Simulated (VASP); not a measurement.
Runs of VASP 6.6.1 on Si. Symmetry: P6_3/mmc, No. 194, hexagonal system. Conventional cell: a = 3.831 Å, b = 3.831 Å, c = 6.333 Å, α = 90.00°, β = 90.00°, γ = 120.00°. Within 3.1 Å of Si (site symmetry 3m) lie 4 Si at 2.35 to 2.37 Å. This isn't the form of Si at room conditions, which is diamond.

```tsv
level	potentials or basis	gap on the mesh (eV)	pressure (GPa)	largest force (eV/Å)
PBEsol	VASP PAW PBE potentials, release 64 (Si)	0.36	-0.3	0.01
revPBE	VASP PAW PBE potentials, release 64 (Si)	(b)	(c)	0.01
RPBE	VASP PAW PBE potentials, release 64 (Si)	0.54	2.8	0.01
LDA	VASP PAW LDA potentials, release 64 (Si)	0.37	(a)	0.02
```

Alike in all rows: task single point; no spin polarisation; cell as given; k mesh 7 × 7 × 4; cutoff (eV) 500; smearing gaussian 0.1 eV.

Problem. Estimate the missing entries.

Solution. (a) -2.0; (b) 0.52; (c) 2.4.

Caveats: the PAW data sets were made with another functional, which shifts forces and pressure a little (at least some runs).

A k mesh can miss the band edges.

Wall times with 4 atoms in the input: LDA single point, 17 s; revPBE single point, 18 s; PBEsol single point, 18 s; RPBE single point, 20 s. They ran on one MPI rank of AMD EPYC 7R13 (Zen 3). Launch command: `mpirun -np 1 vasp_std > vasp.out`. This isn't a like-for-like benchmark. The hosts were shared with other jobs.
